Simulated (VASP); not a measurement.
# CrCuO2 (R-3m) in VASP: single point with PBE+U

Aim: the single point of CrCuO2 with PBE+U.

All numbers are computed with VASP 6.6.1; they aren't measurements. Logs are shortened: lines on timing, memory, paths and dates and some standing lists are left out, and cuts for length are marked.

## Step 1: The cell of the first run

It takes space group R-3m (No. 166, trigonal). Conventional cell: a = 2.973 Å, b = 2.973 Å, c = 17.100 Å, α = 90.00°, β = 90.00°, γ = 120.00°. Cu (site symmetry -3m) has 2 O at 1.85 Å within 2.4 Å. Within 2.4 Å of O (site symmetry 3m) lie 1 Cu at 1.85 Å and 3 Cr at 1.99 Å. Within 2.6 Å of Cr (site symmetry -3m) lie 6 O at 1.99 Å.

## Step 2: Single point, PBE+U

Input file INCAR:

```
SYSTEM = CrCuO2
ALGO = Normal ; EDIFF = 1E-6
ENCUT = 600 ; GGA = PE
GGA_COMPAT = .FALSE. ; ISIF = 2
ISMEAR = -1 ; LASPH = .TRUE.
LCHARG = .TRUE. ; LDAU = .TRUE.
LDAUJ = 0 0 0 ; LDAUL = 2 -1 2
LDAUPRINT = 1 ; LDAUTYPE = 2
LDAUU = 6.7 0 5.8 ; LELF = .TRUE.
LMAXMIX = 4 ; LREAL = .FALSE.
LVHAR = .TRUE. ; LWAVE = .FALSE.
NBANDS = 26 ; NELM = 200
PREC = Accurate ; SIGMA = 0.02
```

Input file KPOINTS:

```
k-points
0
G
  8 8 8
  0 0 0
```

Input file POSCAR:

```
CrCuO2
1.0
    1.4867000100      0.8583466500      5.7000000000
   -1.4867000100      0.8583466500      5.7000000000
    0.0000000000     -1.7166933100      5.7000000000
Cu O Cr
1 2 1
Direct
    0.0000000000      0.0000000000      0.0000000000
    0.1079200000      0.1079200000      0.1079200000
    0.8920800000      0.8920800000      0.8920800000
    0.5000000000      0.5000000000      0.5000000000
```

Potentials or basis: VASP PAW PBE potentials, release 64 (Cu, O, Cr_pv).

Started as:

```bash
cat potpaw_PBE.64/Cu/POTCAR potpaw_PBE.64/O/POTCAR potpaw_PBE.64/Cr_pv/POTCAR > POTCAR
mpirun -np 1 vasp_std > vasp.out
```

OUTCAR:

```text
SYSTEM = CrCuO2
   EDIFF = 1E-6
   ENCUT = 600
   GGA = PE
   ISIF = 2
   ISMEAR = -1
   LASPH = .TRUE.
   LREAL = .FALSE.
   NELM = 200
   PREC = Accurate

 ion  position               nearest neighbor table
   1  0.000  0.000  0.000-   2 1.85   3 1.85
   2  0.108  0.108  0.108-   1 1.85   4 1.99   4 1.99   4 1.99
   3  0.892  0.892  0.892-   1 1.85   4 1.99   4 1.99   4 1.99
   4  0.500  0.500  0.500-   2 1.99   2 1.99   3 1.99   3 1.99   2 1.99   3 1.99

  LATTYP: Found a trigonal (rhomboedric) cell.
 ALAT       =     5.9529014683
 COS(alpha) =     0.8752561058

  Lattice vectors:

 A1 = (   1.4867000100,   0.8583466500,   5.7000000000)
 A2 = (  -1.4867000100,   0.8583466500,   5.7000000000)
 A3 = (   0.0000000000,  -1.7166933100,   5.7000000000)

Analysis of symmetry for initial positions (statically):
=====================================================================
 Subroutine PRICEL returns:
 Original cell was already a primitive cell.

 Routine SETGRP: Setting up the symmetry group for a
 trigonal (rhombohedral) supercell.

 Subroutine GETGRP returns: Found 12 space group operations
 (whereof 12 operations were pure point group operations)
 out of a pool of 12 trial point group operations.

The static configuration has the point symmetry D_3d.

Analysis of symmetry for dynamics (positions and initial velocities):
=====================================================================
 Subroutine PRICEL returns:
 Original cell was already a primitive cell.

 Routine SETGRP: Setting up the symmetry group for a
 trigonal (rhombohedral) supercell.

 Subroutine GETGRP returns: Found 12 space group operations
 (whereof 12 operations were pure point group operations)
 out of a pool of 12 trial point group operations.

The dynamic configuration has the point symmetry D_3d.

 Subroutine INISYM returns: Found 12 space group operations
 (whereof 12 operations are pure point group operations),
 and found     1 'primitive' translations

[... 180 lines left out ...]
 -0.0000 -0.0000  0.5407  0.0000  0.0000
  0.1291  0.0000  0.0000  0.3992 -0.0000
  0.0000  0.1291  0.0000 -0.0000  0.3436

spin component  2

  0.3436  0.0000 -0.0000  0.1291  0.0000
  0.0000  0.3992 -0.0000  0.0000  0.1291
 -0.0000 -0.0000  0.5407  0.0000  0.0000
  0.1291  0.0000  0.0000  0.3992 -0.0000
  0.0000  0.1291  0.0000 -0.0000  0.3436

 occupancies and eigenvectors

  o =  0.2394  v = -0.7780  0.0000 -0.0000  0.6283  0.0000  0.0000  0.0000  0.0000  0.0000  0.0000      0.0000  0.0000  0.0000  0.0000  0.0000  0.0000  0.0000  0.0000  0.0000  0.0000
  o =  0.2394  v =  0.0000  0.0000  0.0000  0.0000  0.0000 -0.7780  0.0000 -0.0000  0.6283  0.0000      0.0000  0.0000  0.0000  0.0000  0.0000  0.0000  0.0000  0.0000  0.0000  0.0000
  o =  0.2394  v =  0.0000 -0.6283 -0.0000 -0.0000  0.7780  0.0000  0.0000  0.0000  0.0000  0.0000      0.0000  0.0000  0.0000  0.0000  0.0000  0.0000  0.0000  0.0000  0.0000  0.0000
  o =  0.2394  v =  0.0000  0.0000  0.0000  0.0000  0.0000  0.0000 -0.6283 -0.0000 -0.0000  0.7780      0.0000  0.0000  0.0000  0.0000  0.0000  0.0000  0.0000  0.0000  0.0000  0.0000
  o =  0.5035  v =  0.0000  0.0000  0.0000  0.0000  0.0000 -0.6283  0.0000  0.0000 -0.7780 -0.0000      0.0000  0.0000  0.0000  0.0000  0.0000  0.0000  0.0000  0.0000  0.0000  0.0000
  o =  0.5035  v = -0.6283  0.0000  0.0000 -0.7780 -0.0000  0.0000  0.0000  0.0000  0.0000  0.0000      0.0000  0.0000  0.0000  0.0000  0.0000  0.0000  0.0000  0.0000  0.0000  0.0000
  o =  0.5035  v =  0.0000  0.0000  0.0000  0.0000  0.0000  0.0000  0.7780 -0.0000 -0.0000  0.6283      0.0000  0.0000  0.0000  0.0000  0.0000  0.0000  0.0000  0.0000  0.0000  0.0000
  o =  0.5035  v =  0.0000  0.7780 -0.0000 -0.0000  0.6283  0.0000  0.0000  0.0000  0.0000  0.0000      0.0000  0.0000  0.0000  0.0000  0.0000  0.0000  0.0000  0.0000  0.0000  0.0000
  o =  0.5407  v =  0.0000 -0.0000 -1.0000 -0.0000 -0.0000  0.0000  0.0000  0.0000  0.0000  0.0000      0.0000  0.0000  0.0000  0.0000  0.0000  0.0000  0.0000  0.0000  0.0000  0.0000
  o =  0.5407  v =  0.0000  0.0000  0.0000  0.0000  0.0000  0.0000 -0.0000 -1.0000 -0.0000 -0.0000      0.0000  0.0000  0.0000  0.0000  0.0000  0.0000  0.0000  0.0000  0.0000  0.0000

 number of electron      34.9999996 magnetization

 Free energy of the ion-electron system (eV)
  ---------------------------------------------------
  ext. energy  EPLUGINS =         0.00000000
  ---------------------------------------------------
  free energy    TOTEN  =       -18.94675098 eV

  energy without entropy =      -18.94147451  energy(sigma->0) =      -18.94411274

 E-fermi :   6.0899     XC(G=0): -11.5763

 val. band max:        6.0846471432   @ k =   0.2500   0.0000   0.0000
 cond. band min:       6.1077045358   @ k =  -0.2500   0.1250  -0.0000
 fundamental gap:      0.0230573927
 Fermi energy:         6.0898801255

 k-point     1 :       0.0000    0.0000    0.0000
  band No.  band energies     occupation
      1     -38.1175      2.00000
      2     -38.1175      2.00000
      3     -37.6159      2.00000
      4     -14.3659      2.00000
      5     -12.8045      2.00000
      6      -2.2598      2.00000
[... 685 lines left out ...]
     25      16.0345      0.00000
     26      17.1112      0.00000

 [... further k-points ...]

------------------------ aborting loop because EDIFF is reached ----------------------------------------

  FORCE on cell =-STRESS in cart. coord.  units (eV):
  Direction    XX          YY          ZZ          XY          YZ          ZX
  --------------------------------------------------------------------------------------
  -------------------------------------------------------------------------------------
  Total       -0.9270111     -0.9270111      2.7175097      0.0000000     -0.0000000      0.0000000
  in kB      -34.0316769    -34.0316771     99.7630030      0.0000000     -0.0000001      0.0000000
  external PRESSURE =      10.5665496 kB  Pullay stress =       0.0000000 kB

 VOLUME and BASIS-vectors are now :
 -----------------------------------------------------------------------------
  energy-cutoff  :      600.00
  volume of cell :       43.64
      direct lattice vectors                 reciprocal lattice vectors
     1.486700010  0.858346650  5.700000000     0.336315327  0.194171744  0.058479532
    -1.486700010  0.858346650  5.700000000    -0.336315327  0.194171744  0.058479532
     0.000000000 -1.716693310  5.700000000     0.000000000 -0.388343488  0.058479532

 POSITION                                       TOTAL-FORCE (eV/Angst)
 -----------------------------------------------------------------------------------
      0.00000      0.00000      0.00000         0.000000     -0.000000      0.000000
      0.00000     -0.00000      1.84543         0.000000      0.000000     -1.010502
      0.00000     -0.00000     15.25457         0.000000     -0.000000      1.010502
      0.00000     -0.00000      8.55000         0.000000      0.000000     -0.000000
 -----------------------------------------------------------------------------------
    total drift:                                0.000000      0.000000     -0.000000

  FREE ENERGIE OF THE ION-ELECTRON SYSTEM (eV)
  ---------------------------------------------------
  free  energy   TOTEN  =       -18.9467509780 eV

  energy  without entropy=      -18.9414745050  energy(sigma->0) =      -18.94411274
```

stdout:

```text
POSCAR found type information on POSCAR CuO Cr
 POSCAR found :  3 types and       4 ions
 scaLAPACK will be used
 LDA part: xc-table for (Slater+PW92), standard interpolation
 POSCAR, INCAR and KPOINTS ok, starting setup
 FFT: planning ... GRIDC
 FFT: planning ... GRID_SOFT
 FFT: planning ... GRID
 WAVECAR not read
 entering main loop
```

Wall time 5.8 min (1 thread of AMD EPYC 9R45 (Zen 5), shared host); peak memory 0.35 GiB.

Results:

```yaml
Free_energy: -18.9468 eV
Pressure: 1.1 GPa
Largest_force: 1.011 eV/Å
Band_gap_on_the_k_mesh: zero (an odd number of electrons rules out a gap without spin polarisation)
```

Forces in eV/Å, atoms in the order of the input:
```
Cu   0.000  0.000  0.000
O    0.000  0.000 -1.011
O    0.000  0.000  1.011
Cr   0.000  0.000  0.000
```

Eigenvalues of the final occupation matrices:
| site | spin | trace | eigenvalues |
| --- | --- | --- | --- |
| site 1 d | 1 | 4.73 | 0.88 0.96 0.96 0.97 0.97 |
| site 1 d | 2 | 4.73 | 0.88 0.96 0.96 0.97 0.97 |
| site 4 d | 1 | 2.03 | 0.24 0.24 0.50 0.50 0.54 |
| site 4 d | 2 | 2.03 | 0.24 0.24 0.50 0.50 0.54 |

Caveat: the stress differs along the axes, from -3 to 10 GPa; an odd number of electrons without spin polarisation forces a metal; a magnetic or distorted state may lie lower; the run has no spin polarisation; U without spin polarisation on a metal has little footing.

The gap in the log of VASP goes by the Fermi energy; the results here count the filled bands.